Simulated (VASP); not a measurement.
Input of a VASP 6.6.1 run:

INCAR

```
SYSTEM = Zr4AgS8
  ALGO = Normal
  EDIFF = 1E-6
  ENCUT = 400
  GGA_COMPAT = .FALSE.
  ISIF = 2
  ISMEAR = -1
  ISPIN = 2
  LASPH = .TRUE.
  LCHARG = .FALSE.
  LMAXMIX = 4
  LORBIT = 11
  LREAL = .FALSE.
  LWAVE = .FALSE.
  MAGMOM = 0 0 0 0 0 0 0 0 0 0 0 0 0
  NBANDS = 70
  NELM = 200
  NELMDL = -8
  PREC = Accurate
  SIGMA = 0.02
```

Contents of KPOINTS:

```
k-points
0
G
  2 2 1
  0 0 0
```

POSCAR

```
Zr4AgS8
1.0
    7.3600000000      0.0000000000      0.0000000000
   -3.6800000000      6.3739470000      0.0000000000
    0.0000000000      0.0000000000     15.9000000000
Zr S Ag
4 8 1
Direct
   -0.0034538710     -0.0111555681      0.1504745283
   -0.0015765910      0.4870900244      0.1610709434
    0.4961429063     -0.0153606549      0.1600070440
    0.4945556649      0.4885238299      0.1585908176
    0.3072681028      0.1352234338      0.2510235849
    0.1671688830      0.3258627660      0.0677310063
    0.3330313400      0.6501621366      0.2506954088
    0.1653056386      0.8174023097      0.0698484277
    0.8320543242      0.1498901701      0.2511028931
    0.6655312986      0.3182047168      0.0728049057
    0.8517504349      0.6832294024      0.2510672327
    0.6589613427      0.8163648050      0.0678326415
    0.6462915914      1.3483709544      0.3059897484
```

Potentials or basis: VASP PAW LDA potentials, release 64 (Zr_sv, S, Ag).

Run with:

```console
$ cat potpaw_LDA.64/Zr_sv/POTCAR potpaw_LDA.64/S/POTCAR potpaw_LDA.64/Ag/POTCAR > POTCAR
$ mpirun -np 1 vasp_std > vasp.out
```

(1) Predict the net moment.

(2) Predict the largest force.

## Answers

(1) 0.00 μB per cell.

(2) 0.611 eV/Å.

Caveat: the k points lie up to 0.49 Å⁻¹ apart.

The LDA single point behind this (13 atoms in its input) took 9.8 min (wall time) on one MPI rank of Intel Xeon Platinum 8375C (Ice Lake). The host was shared with other jobs.
